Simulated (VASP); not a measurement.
# H in VASP: further runs

The runs below take H through electric field gradients, with PBE.

All numbers are computed with VASP 6.6.1; they aren't measurements. Logs are shortened: lines on timing, memory, paths and dates and some standing lists are left out, and cuts for length are marked.

### Step 1. The cell of the first run

It takes space group I4_1/amd (No. 141, tetragonal). Conventional cell: a = 2.140 Å, b = 2.140 Å, c = 2.982 Å, α = 90.00°, β = 90.00°, γ = 90.00°. H (site symmetry -4m2) has 4 H at 1.30 Å within 1.7 Å.

### Step 2. Electric field gradients, PBE (z stretched by -1 % at fixed volume)

Contents of INCAR:

```
SYSTEM = H
PREC     = Accurate       ! precision mode
ENCUT    = 520            ! plane-wave cutoff, eV
EDIFF    = 1E-8           ! SCF threshold, eV
ISMEAR   = -1             ! smearing method
SIGMA    = 0.05           ! smearing width, eV
LREAL    = .FALSE.        ! projectors in reciprocal space
LASPH    = .TRUE.         ! aspherical terms in the spheres
NELM     = 60             ! most SCF steps
ALGO     = Normal         ! electronic algorithm
ISIF     = 2              ! what is computed and relaxed
LWAVE    = .FALSE.        ! write WAVECAR
LCHARG   = .FALSE.        ! write CHGCAR
GGA      = PE             ! functional
LEFG     = .TRUE.       
NBANDS   = 8              ! bands
```

Contents of KPOINTS:

```
Automatic mesh
0
G
  14 14 14
  0 0 0
```

Contents of POSCAR:

```
H
1.0
    0.0000000000      1.5135306736      1.4908845657
    1.5135306736      0.0000000000      1.4908845657
    1.5135306736      1.5135306736      0.0000000000
H
2
Direct
    0.0000000000      0.0000000000      0.0000000000
    0.2500000000      0.2500000000      0.2500000000
```

Potentials or basis: VASP PAW PBE potentials, release 64 (H).

The run is started by

```console
$ cat potpaw_PBE.64/H/POTCAR > POTCAR
$ mpirun -np 1 vasp_std > vasp.out
```

OUTCAR:

```text
SYSTEM = H
   PREC = Accurate
   ENCUT = 520
   EDIFF = 1E-8
   ISMEAR = -1
   LREAL = .FALSE.
   LASPH = .TRUE.
   NELM = 60
   ISIF = 2
   GGA = PE

 ion  position               nearest neighbor table
   1  0.000  0.000  0.000-
   2  0.250  0.250  0.250-

  LATTYP: Found a body centered tetragonal cell.
 ALAT       =     2.1404556057
 C/A-ratio  =     1.3930534805

  Lattice vectors:

 A1 = (   0.0000000000,  -1.5135306736,  -1.4908845657)
 A2 = (   0.0000000000,   1.5135306736,  -1.4908845657)
 A3 = (   1.5135306736,   0.0000000000,   1.4908845657)

Analysis of symmetry for initial positions (statically):
=====================================================================
 Subroutine PRICEL returns:
 Original cell was already a primitive cell.

 Routine SETGRP: Setting up the symmetry group for a
 body centered tetragonal supercell.

 Subroutine GETGRP returns: Found 16 space group operations
 (whereof  8 operations were pure point group operations)
 out of a pool of 16 trial point group operations.

The static configuration has the point symmetry D_2d.
 The point group associated with its full space group is D_4h.

Analysis of symmetry for dynamics (positions and initial velocities):
=====================================================================
 Subroutine PRICEL returns:
 Original cell was already a primitive cell.

 Routine SETGRP: Setting up the symmetry group for a
 body centered tetragonal supercell.

 Subroutine GETGRP returns: Found 16 space group operations
 (whereof  8 operations were pure point group operations)
 out of a pool of 16 trial point group operations.

The dynamic configuration has the point symmetry D_2d.
 The point group associated with its full space group is D_4h.

 Subroutine INISYM returns: Found 16 space group operations
 (whereof  8 operations are pure point group operations),
 and found     1 'primitive' translations

----------------------------------------------------------------------------------------

                                     Primitive cell

  volume of cell :       6.8306

  direct lattice vectors                    reciprocal lattice vectors
     0.000000000  1.513530674  1.490884566    -0.330353397  0.330353397  0.335371370
     1.513530674  0.000000000  1.490884566     0.330353397 -0.330353397  0.335371370
     1.513530674  1.513530674  0.000000000     0.330353397  0.330353397 -0.335371370

  length of vectors
     2.124502739  2.124502739  2.140455606     0.575100592  0.575100592  0.575100592

  position of ions in fractional coordinates (direct lattice)
     0.000000000  0.000000000  0.000000000
     0.250000000  0.250000000  0.250000000

  ion indices of the primitive-cell ions
   primitive index   ion index
                 1           1
                 2           2

----------------------------------------------------------------------------------------

 KPOINTS: Automatic mesh

Automatic generation of k-mesh.
 Grid dimensions read from file:
 generate k-points for:   14   14   14

 Generating k-lattice:

  Cartesian coordinates                     Fractional coordinates (reciprocal lattice)
    -0.023596671  0.023596671  0.023955098     0.071428571  0.000000000  0.000000000
     0.023596671 -0.023596671  0.023955098     0.000000000  0.071428571  0.000000000
     0.023596671  0.023596671 -0.023955098     0.000000000  0.000000000  0.071428571

  Length of vectors
     0.041078614  0.041078614  0.041078614

  Shift w.r.t. Gamma in fractional coordinates (k-lattice)
     0.000000000  0.000000000  0.000000000

 Subroutine IBZKPT returns following result:
 ===========================================

 Found    244 irreducible k-points:

 Following reciprocal coordinates:
            Coordinates               Weight
  0.000000  0.000000  0.000000      1.000000
  0.071429 -0.000000  0.000000      8.000000
  0.142857  0.000000  0.000000      8.000000
  0.214286 -0.000000  0.000000      8.000000
  0.285714  0.000000  0.000000      8.000000
  0.357143  0.000000  0.000000      8.000000
[... 16 lines left out ...]
  0.214286  0.142857  0.000000      8.000000
  0.285714  0.142857  0.000000      8.000000
 [... further k-points ...]
   k-points           NKPTS =    244   k-points in BZ     NKDIM =    244   number of bands    NBANDS=      8
   number of dos      NEDOS =    301   number of ions     NIONS =      2
   total plane-waves  NPLWV =   4096
   dimension x,y,z NGX =    16 NGY =   16 NGZ =   16
   dimension x,y,z NGXF=    32 NGYF=   32 NGZF=   32
   ions per type =               2
   NGX,Y,Z   is equivalent  to a cutoff of  12.52, 12.52, 12.43 a.u.
   NGXF,Y,Z  is equivalent  to a cutoff of  25.04, 25.04, 24.85 a.u.
 SYSTEM =  H
   PREC   = accura    normal or accurate (medium, high low for compatibility)
   ISTART =      0    job   : 0-new  1-cont  2-samecut
   ICHARG =      2    charge: 1-file 2-atom 10-const
   ISPIN  =      1    spin polarized calculation?
   LNONCOLLINEAR =      F non collinear calculations
   LSORBIT =      F    spin-orbit coupling
   LASPH  =      T    aspherical Exc in radial PAW
   ENCUT  =  520.0 eV  38.22 Ry    6.18 a.u.   3.95  3.95  3.98*2*pi/ulx,y,z
   NELM   =     60;   NELMIN=  2; NELMDL= -5     # of ELM steps
   EDIFF  = 0.1E-07   stopping-criterion for ELM
   LREAL  =      F    real-space projection
   EDIFFG = 0.1E-06   stopping-criterion for IOM
   NSW    =      0    number of steps for IOM
   IBRION =     -1    ionic relax: 0-MD 1-quasi-New 2-CG
   NFREE  =      0    steps in history (QN), initial steepest desc. (CG)
   ISIF   =      2    stress and relaxation
   ISYM   =      2    0-nonsym 1-usesym 2-fastsym
   POTIM  = 0.5000    time-step for ionic-motion
   TEBEG  =    0.0;   TEEND  =   0.0 temperature during run
   PSTRESS=    0.0 pullay stress
   NELECT =       2.0000    total number of electrons
   NUPDOWN=      -1.0000    fix difference up-down
   EMIN   =  10.00;   EMAX   =-10.00  energy-range for DOS
   EFERMI =   0.00;   METHOD = LEGACY
   ISMEAR =    -1;   SIGMA  =   0.05  broadening in eV -4-tet -1-fermi 0-gaus
   EFERMI_NEDOS =   21; number of points for ismear=-14 and -15
   IALGO  =     38    algorithm
   IMIX   =      4    mixing-type and parameters
     AMIX     =   0.40;   BMIX     =  1.00
     AMIX_MAG =   1.60;   BMIX_MAG =  1.00
  volume/ion in A,a.u.               =       3.42        23.05
  Fermi-wavevector in a.u.,A,eV,Ry     =   1.087091  2.054305 16.078922  1.181767
  Thomas-Fermi vector in A             =   2.223243
   LORBIT       =      0    0 simple, 1 ext, 2 COOP (PROOUT), +10 PAW based schemes
   GGA     = PE    functional components
   LHFCALC =     F    Hartree Fock is set to
   AEXX    =    0.0000 exact exchange contribution
   IVDW    =     0    specifies the selected vdW correction
   LEPSILON=     F    determine dielectric tensor
   LRPA    =     F    only Hartree local field effects (RPA)
 non-spin polarized calculation
  energy-cutoff  :      520.00
  volume of cell :        6.83
 maximum number of plane-waves:       192
   NGX =  7   NGY =  7   NGZ =  7

 number of electron       2.0000000 magnetization

 Free energy of the ion-electron system (eV)
  ---------------------------------------------------
  ext. energy  EPLUGINS =         0.00000000
  ---------------------------------------------------
  free energy    TOTEN  =        -5.21746711 eV

  energy without entropy =       -5.21676659  energy(sigma->0) =       -5.21711685

 E-fermi :   2.0444     XC(G=0): -10.2248

 val. band max:        2.0412338511   @ k =  -0.3571   0.1429   0.5000
 cond. band min:       2.0469311805   @ k =  -0.1429   0.5000   0.3571
 fundamental gap:      0.0056973294
 Fermi energy:         2.0443975696

 k-point     1 :       0.0000    0.0000    0.0000
  band No.  band energies     occupation
      1     -13.2648      2.00000
      2      23.4503      0.00000
      3      32.5458      0.00000
      4      39.2271      0.00000
      5      39.2271      0.00000
      6      39.2704      0.00000
      7      39.9614      0.00000
      8      40.0134      0.00000

 k-point     2 :       0.0714   -0.0000    0.0000
  band No.  band energies     occupation
      1     -13.0271      2.00000
      2      22.6124      0.00000
      3      30.6582      0.00000
      4      37.2417      0.00000
      5      37.4536      0.00000
      6      37.5449      0.00000
      7      42.1037      0.00000
      8      42.1798      0.00000

 k-point     3 :       0.1429    0.0000    0.0000
  band No.  band energies     occupation
      1     -12.3159      2.00000
      2      20.0429      0.00000
      3      27.3292      0.00000
      4      35.7929      0.00000
      5      35.9754      0.00000
      6      38.1797      0.00000
      7      44.5925      0.00000
      8      44.6217      0.00000

 k-point     4 :       0.2143   -0.0000    0.0000
  band No.  band energies     occupation
      1     -11.1417      2.00000
      2      16.0738      0.00000
      3      25.1042      0.00000
      4      34.5865      0.00000
      5      34.8640      0.00000
      6      39.3458      0.00000
      7      43.9839      0.00000
      8      44.7085      0.00000

 k-point     5 :       0.2857    0.0000    0.0000
  band No.  band energies     occupation
      1      -9.5289      2.00000
      2      11.6928      0.00000
      3      23.7636      0.00000
      4      33.8289      0.00000
      5      34.2003      0.00000
      6      39.1595      0.00000
      7      41.6115      0.00000
      8      42.4973      0.00000
[... 177 lines left out ...]
 k-point    22 :       0.1429    0.1429    0.0000
  band No.  band energies     occupation
      1     -11.9737      2.00000
      2      19.9988      0.00000
      3      27.4581      0.00000
      4      31.5043      0.00000
      5      31.5043      0.00000
      6      41.1090      0.00000
      7      43.6193      0.00000
      8      47.8003      0.00000

 k-point    23 :       0.2143    0.1429    0.0000
  band No.  band energies     occupation
      1     -11.0968      2.00000
      2      17.9154      0.00000
      3      24.5920      0.00000
      4      30.0483      0.00000
      5      31.9384      0.00000
      6      38.0721      0.00000
      7      44.0368      0.00000
      8      49.3312      0.00000

 k-point    24 :       0.2857    0.1429    0.0000
  band No.  band energies     occupation
      1      -9.7647      2.00000
      2      14.5523      0.00000
      3      21.9933      0.00000
      4      29.0819      0.00000
      5      32.3401      0.00000
      6      37.6745      0.00000
      7      43.1476      0.00000
      8      50.1030      0.00000

 [... further k-points ...]
[... 5 lines left out ...]
  --------------------------------------------------------------------------------------
  -------------------------------------------------------------------------------------
  Total       -0.0326643     -0.0326643      0.0081140      0.0000000      0.0000000      0.0000000
  in kB       -7.6617319     -7.6617319      1.9032241      0.0000000      0.0000000      0.0000000
  external PRESSURE =      -4.4734132 kB  Pullay stress =       0.0000000 kB

 VOLUME and BASIS-vectors are now :
 -----------------------------------------------------------------------------
  energy-cutoff  :      520.00
  volume of cell :        6.83
      direct lattice vectors                 reciprocal lattice vectors
     0.000000000  1.513530674  1.490884566    -0.330353397  0.330353397  0.335371370
     1.513530674  0.000000000  1.490884566     0.330353397 -0.330353397  0.335371370
     1.513530674  1.513530674  0.000000000     0.330353397  0.330353397 -0.335371370

 POSITION                                       TOTAL-FORCE (eV/Angst)
 -----------------------------------------------------------------------------------
      0.00000      0.00000      0.00000         0.000000      0.000000      0.000000
      0.75677      0.75677      0.74544        -0.000000     -0.000000     -0.000000
 -----------------------------------------------------------------------------------
    total drift:                                0.000000      0.000000      0.000000

  FREE ENERGIE OF THE ION-ELECTRON SYSTEM (eV)
  ---------------------------------------------------
  free  energy   TOTEN  =        -5.2174671144 eV

  energy  without entropy=       -5.2167665930  energy(sigma->0) =       -5.21711685

 Electric field gradients (V/A^2)
---------------------------------------------------------------------
 ion       V_xx      V_yy      V_zz      V_xy      V_xz      V_yz
---------------------------------------------------------------------
   1       0.014     0.014    -0.029    -0.001    -0.001    -0.001
   2       0.014     0.014    -0.029    -0.001    -0.001    -0.001
---------------------------------------------------------------------

 Electric field gradients after diagonalization (V/A^2)
 (convention: |V_zz| > |V_xx| > |V_yy|)
----------------------------------------------------------------------
 ion       V_xx      V_yy      V_zz     asymmetry (V_yy - V_xx)/ V_zz
----------------------------------------------------------------------
   1       0.015     0.014    -0.029       0.051
   2       0.015     0.014    -0.029       0.051
----------------------------------------------------------------------

           NMR quadrupolar parameters

 Cq : quadrupolar parameter    Cq=e*Q*V_zz/h
 eta: asymmetry parameters     (V_yy - V_xx)/ V_zz
 Q  : nuclear electric quadrupole moment in mb (millibarn)
----------------------------------------------------------------------
 ion       Cq(MHz)       eta       Q (mb)
----------------------------------------------------------------------
   1      -0.000       0.051       1.000
   2      -0.000       0.051       1.000
----------------------------------------------------------------------
```

Run time: 6.1 s. Hardware: 1 thread of Intel Xeon Platinum 8375C at 2.90GHz (Ice Lake), shared host; peak memory 0.11 GiB.

What came out:

| Quantity | Value |
| --- | --- |
| Free energy | -5.2175 eV |
| Pressure | -0.4 GPa |
| Band gap on the k mesh | zero (band 1 reaches 2.58 eV, above the bottom of band 2 at 1.46 eV) |

Levels at points of the mesh, in eV from the Fermi level:
```
           k point  band 1  band 2  band 3  band 4
(0.00, 0.00, 0.00)  -15.31   21.41   30.50   37.18
(0.50, 0.00, 0.00)   -6.27    0.40   20.27   31.42
(0.50, 0.50, 0.00)   -0.24   -0.24   18.65   18.65
(0.50, 0.00, 0.50)   -0.59   -0.59   19.00   19.00
```

Caveat: without QUAD_EFG the Cq values of the log hold for a quadrupole moment of 1 mb, not for the nuclei.

[end of part 1 of 2]
